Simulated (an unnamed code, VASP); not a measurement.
**Two plane-wave programs on ZrC**

```
Zr C
1.0
     0.00000    2.54552    2.54552
     2.54552    0.00000    2.54552
     2.54552    2.54552    0.00000
Zr C
1 1
Direct
  0.50000 0.50000 0.50000
  0.25000 0.25000 0.25000
```

Alike in both runs: functional PBE; k mesh 12 × 12 × 12; occupations gaussian, width 0.02 eV; no spin polarisation.

The unnamed code relaxed the structure, and its values are those at the end. VASP's run is a single point on that final structure, the one shown.

```csv
,VASP,unnamed code
version,VASP 6.6.1,unnamed code
potentials or method,"VASP PAW PBE potentials, release 64 (Zr_sv, C)","scalar-relativistic, plane waves, PAW"
plane-wave cutoff (eV),520,420
valence electrons in the cell,16,16
```

```tsv
	VASP	unnamed code	unnamed code less VASP
gap on the k mesh at the Fermi level (eV)	0.49	0.49	-0.001
least direct gap on the mesh (eV)	0.57	0.57	+0.001
pressure (GPa)	0.1	0.0	-0.13
```

How long it took:

|  | unnamed code | VASP |
| --- | --- | --- |
| wall time | 12 s | not given |
| run on | 1 thread | 1 core |
| processor | AMD EPYC 7R43 (Zen 3) | AMD EPYC 9R45 (Zen 5) |
| launch command | `dft run input.yaml --threads 1 --pin off --max-ram 2048MiB --backend cpu --events-out ev --progress --plain --runs-dir out` | `mpirun -np 1 vasp_std > vasp.out` |

Each time is that of a single run on a host shared with other jobs, which can slow it. The unnamed code's time covers its whole relaxation, of 3 steps. The unnamed code was a development build. These times show the scale of the cost.
